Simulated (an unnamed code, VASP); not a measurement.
## Two plane-wave programs on SbS5

```
Sb S
1.0
     0.00000    4.32682    4.32682
     4.32682    0.00000    4.32682
     4.32682    4.32682    0.00000
Sb S
1 5
Cartesian
  0.0000 0.0000 0.0000
  2.1634 2.1634 2.1634
  5.3953 3.2584 3.2584
  5.3953 5.3953 5.3953
  3.2584 3.2584 5.3953
  3.2584 5.3953 3.2584
```

Change from the starting cell: species swapped into the ZrNi5 type (F-43m, No. 216).

Alike in both runs: task relaxation of cell and atoms; functional PBE; k mesh 4 × 4 × 4; occupations gaussian, width 0.1 eV; no spin polarisation.

```csv
,VASP,unnamed code
version,VASP 6.6.1,unnamed code
potentials or method,"VASP PAW PBE potentials, release 64 (Sb, S), cutoff 600 eV","scalar-relativistic, plane waves, PAW"
valence electrons in the cell,35,45
```

VASP gave:

| Property | Result |
| --- | --- |
| gap on the k mesh at the Fermi level, each at its own relaxed structure (eV) | none |
| relaxed volume (Å³/atom) | 18.60 |
| relaxed cell length with the largest relative difference (Å) | 5.404 |

Task: Which values does the unnamed code return?

Result: gap on the k mesh at the Fermi level, each at its own relaxed structure (eV): none; relaxed volume (Å³/atom): 18.70; relaxed cell length with the largest relative difference (Å): 5.413.

A gap of «none» marks a metal or a gap that the smearing closes. VASP's potentials hold 35 valence electrons a cell and the unnamed code's 45, so a difference there can come from the potentials and not from the codes.

Neither program's run includes spin-orbit coupling. Noted on VASP's run: the volume moved by over 15 %.

How long it took:

|  | VASP | unnamed code |
| --- | --- | --- |
| wall time | not given | 64 s |
| run on | 1 core | 1 thread |
| processor | Intel Xeon 6975P-C (Granite Rapids) | AMD EPYC (Zen 3) |
| launch command | `mpirun -np 1 vasp_std > vasp.out` | `dft run input.yaml --threads 1 --pin off --max-ram 2560MiB --backend cpu --events-out ev --progress --plain --runs-dir out` |

Each run was timed once on a host shared with other jobs, which can slow it. The unnamed code's time covers its whole relaxation, of 8 steps. The unnamed code was a development build. These times show the scale of the cost.
